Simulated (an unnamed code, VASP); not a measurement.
**One calculation of HfAl3N, two programs**

```
CELL_PARAMETERS angstrom
5.11978 0.00000 0.00000
-2.55989 4.43386 0.00000
0.00000 0.00000 4.15503
ATOMIC_POSITIONS crystal
Hf 0.00000 0.00000 0.50000
Al 0.50000 0.00000 0.00000
Al 0.00000 0.50000 0.00000
Al 0.50000 0.50000 0.00000
N 0.00000 0.00000 0.00000
```

Alike in both runs: functional PBE; k mesh 6 × 6 × 4; occupations gaussian, width 0.1 eV; no spin polarisation.

The unnamed code relaxed the structure, and its values are those at the end. VASP's run is a single point on that final structure, the one shown.

|  | VASP | unnamed code |
| --- | --- | --- |
| version | VASP 6.6.1 | unnamed code |
| potentials or method | VASP PAW PBE potentials, release 64 (Hf_pv, Al, N) | scalar-relativistic, plane waves, PAW |
| plane-wave cutoff (eV) | 520 | 420 |
| valence electrons in the cell | 24 | 40 |

```tsv
	VASP	unnamed code	unnamed code less VASP
gap on the k mesh at the Fermi level (eV)	none	none	-
pressure (GPa)	-0.3	0.0	+0.29
```

A gap of «none» marks a metal or a gap that the smearing closes. With one functional, cell and mesh, what is left measures potentials, basis and numerics. VASP's potentials hold 24 valence electrons a cell and the unnamed code's 40, so a difference there can come from the potentials and not from the codes.

The k mesh is coarse, so the values compare programs but aren't converged. Neither program's run includes spin-orbit coupling.

Cost of the runs:

- unnamed code: 26 s of wall time on 1 thread of an Intel Xeon at 2.7 GHz, started by `dft run input.yaml --threads 1 --pin off --max-ram 2560MiB --backend cpu --events-out ev --progress --plain --runs-dir out`.

Each run was timed once on a shared host, so it is rough. The unnamed code's time covers its whole relaxation, of 7 steps. The unnamed code was a development build. These times show the scale of the cost.
